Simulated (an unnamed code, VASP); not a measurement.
# TaPAu3: VASP beside the unnamed code

```xyz
5
Lattice="4.6273 0.0000 0.0000 0.0000 4.6273 0.0000 0.0000 0.0000 4.6273" Properties=species:S:1:pos:R:3 pbc="T T T"
Ta    0.0000    0.0000    0.0000
P     2.3137    2.3137    2.3137
Au    0.0000    2.3137    2.3137
Au    2.3137    0.0000    2.3137
Au    2.3137    2.3137    0.0000
```

Alike in both runs: functional PBE; k mesh 4 × 4 × 4; occupations gaussian, width 0.1 eV; no spin polarisation.

The unnamed code relaxed the structure, and its values are those at the end. VASP's run is a single point on that final structure, the one shown.

```csv
,VASP,unnamed code
version,VASP 6.6.1,unnamed code
potentials or method,"VASP PAW PBE potentials, release 64 (Ta_pv, P, Au)","scalar-relativistic, plane waves, PAW"
plane-wave cutoff (eV),520,420
valence electrons in the cell,49,75
```

```csv
,VASP,unnamed code,unnamed code less VASP
gap on the k mesh at the Fermi level (eV),none,none,-
pressure (GPa),-0.1,0.1,+0.17
```

A gap of «none» marks a metal or a gap that the smearing closes. The functional is the same, so the differences come from potentials, cutoffs and numerics. VASP's potentials hold 49 valence electrons a cell and the unnamed code's 75, so a difference there can come from the potentials and not from the codes.

Spin-orbit coupling is off throughout.

Run times:

|  | VASP | unnamed code |
| --- | --- | --- |
| wall time | not given | 14 s |
| run on | 1 core | 1 thread |
| processor | Intel Xeon Platinum 8488C (Sapphire Rapids) | Arm Neoverse V1 |
| launch command | `mpirun -np 1 vasp_std > vasp.out` | `dft run input.yaml --threads 1 --pin off --max-ram 2560MiB --backend cpu --events-out ev --progress --plain --runs-dir out` |

Each time is that of a single run on a host shared with other jobs, which can slow it. The unnamed code's time covers its whole relaxation, of 5 steps. The unnamed code was a development build.
